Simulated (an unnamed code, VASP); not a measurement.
**Two plane-wave programs on Mg3Mn**

```xyz
4
Lattice="4.2976 -0.0107 0.0000 -0.0107 4.2976 0.0000 0.0000 0.0000 4.2976" Properties=species:S:1:pos:R:3 pbc="T T T"
Mg    2.1434    2.1434    0.0000
Mg    2.1488   -0.0054    2.1488
Mg   -0.0054    2.1488    2.1488
Mn    0.0000    0.0000    0.0000
```

Alike in both runs: task single point; functional revpbe exchange, pbe correlation; k mesh 8 × 8 × 8; occupations fermi-dirac, width 0.1 eV; collinear spin.

```csv
,VASP,unnamed code
version,VASP 6.6.1,unnamed code
potentials or method,"VASP PAW PBE potentials, release 64 (Mg, Mn_pv), cutoff 600 eV","plane waves, PAW"
valence electrons in the cell,19,45
```

|  | VASP | unnamed code | unnamed code less VASP |
| --- | --- | --- | --- |
| net moment per atom (μB) | 0.90 | 0.90 | +0.001 |
| size of the moment on the site where the two differ most (μB) | 3.67 | 3.80 | +0.129 |

VASP's potentials were made for PBE, not for revpbe exchange, pbe correlation. Site moments also hang on the region over which each program counts them. VASP's potentials hold 19 valence electrons a cell and the unnamed code's 45, so a difference there can come from the potentials and not from the codes.

Cost of the runs:

- unnamed code: 49 s of wall time on 1 thread of an Arm Neoverse V2.

Each run was timed once on a host shared with other jobs, which can slow it. A run may also have computed things that aren't shown. The unnamed code was a development build.
